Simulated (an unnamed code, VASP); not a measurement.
## PbF2 in VASP and in the unnamed code

Contents of POSCAR:

```
PbF2
1.0
    0.0000000000      2.9458082836      2.9458082836
    3.0011894793      0.0000000000      2.9458082836
    3.0011894793      2.9458082836      0.0000000000
Pb F
1 2
Direct
    0.0000000000      0.0000000000      0.0000000000
    0.2500000000      0.2500000000      0.2500000000
    0.7500000000      0.7500000000      0.7500000000
```

File INCAR.step1:

```
SYSTEM = PbF2
  ALGO = Normal
  EDIFF = 1E-5
  ENCUT = 520
  GGA = PE
  GGA_COMPAT = .FALSE.
  ISIF = 2
  ISMEAR = 0
  KPAR = 4
  LASPH = .TRUE.
  LCHARG = .FALSE.
  LREAL = .FALSE.
  LWAVE = .TRUE.
  NBANDS = 21
  NELM = 120
  PREC = Accurate
  SIGMA = 0.01
```

The input INCAR.step2:

```
SYSTEM = PbF2
  ALGO = Normal
  EDIFF = 1E-6
  ENCUT = 520
  GGA = PE
  GGA_COMPAT = .FALSE.
  HFSCREEN = 0.2079
  ISIF = 2
  ISMEAR = 0
  ISTART = 1
  KPAR = 4
  LASPH = .TRUE.
  LCHARG = .FALSE.
  LHFCALC = .TRUE.
  LREAL = .FALSE.
  LWAVE = .FALSE.
  NBANDS = 21
  NELM = 120
  PREC = Accurate
  PRECFOCK = Normal
  SIGMA = 0.01
```

The input KPOINTS:

```
k-points
0
G
  6 6 6
  0 0 0
```

Input for the unnamed code:

```yaml
crystal:
  lattice:
    - [0.0, 2.9458082836, 2.9458082836]
    - [3.0011894793, 0.0, 2.9458082836]
    - [3.0011894793, 2.9458082836, 0.0]
  atoms:
    - { symbol: Pb, position: [0.0, 0.0, 0.0] }
    - { symbol: F, position: [0.25, 0.25, 0.25] }
    - { symbol: F, position: [0.75, 0.75, 0.75] }
kpoints:
  mp_grid: { grid: [6, 6, 6] }
  band_path:
    path:
      - [0.0, 0.0, 0.0]
      - [0.5, 0.0, 0.5]
      - [0.625, 0.25, 0.625]
      - [0.375, 0.375, 0.75]
      - [0.5, 0.5, 0.5]
      - [0.5, 0.25, 0.75]
      - [0.21875, 0.489583, -0.28125]
    npoints: 1
hamiltonian:
  xc: hse06
scf:
  occupations: { method: fixed }
  n_extra_bands: 4
output:
  forces: true
  stress: true
  eigenvalues: true
```

Change from the starting cell: uniaxial_x strain +1.9%.

Alike in both runs: task single point; functional HSE06; k mesh 6 × 6 × 6; no spin polarisation.

```csv
,VASP,unnamed code
version,VASP 6.6.1,unnamed code
potentials or method,"VASP PAW PBE potentials, release 64 (Pb_d, F)","plane waves, PAW"
plane-wave cutoff (eV),520,420
occupations,"gaussian, width 0.01 eV",fixed
valence electrons in the cell,28,28
```

The unnamed code gave:

| Property | Result |
| --- | --- |
| gap on the k mesh at the Fermi level (eV) | 5.69 |
| pressure (GPa) | 0.9 |
| traceless stress, the component that is largest in VASP (GPa) | -0.71 |

Problem. Estimate VASP's values.

Solution. gap on the k mesh at the Fermi level (eV): 5.69; pressure (GPa): 0.8; traceless stress, the component that is largest in VASP (GPa): -0.71.

The unnamed code's warnings: stress exchange threshold loose, stress scf threshold loose.

Neither program's run includes spin-orbit coupling.

How long it took:

|  | VASP | unnamed code |
| --- | --- | --- |
| wall time | not given | 44 s |
| run on | 4 cores (one MPI rank each) | 4 threads |
| processor | Intel Xeon Platinum 8375C (Ice Lake) | Arm Neoverse V1 |
| launch command | `mpirun -np 4 vasp_std > vasp.out` | `dft run input.yaml --threads 4 --pin off --max-ram 5529MiB --backend cpu --events-out ev --progress --plain --runs-dir out` |

Each time is that of a single run on a shared host, so it is rough. A time includes anything else that the run computed. The unnamed code was a development build.
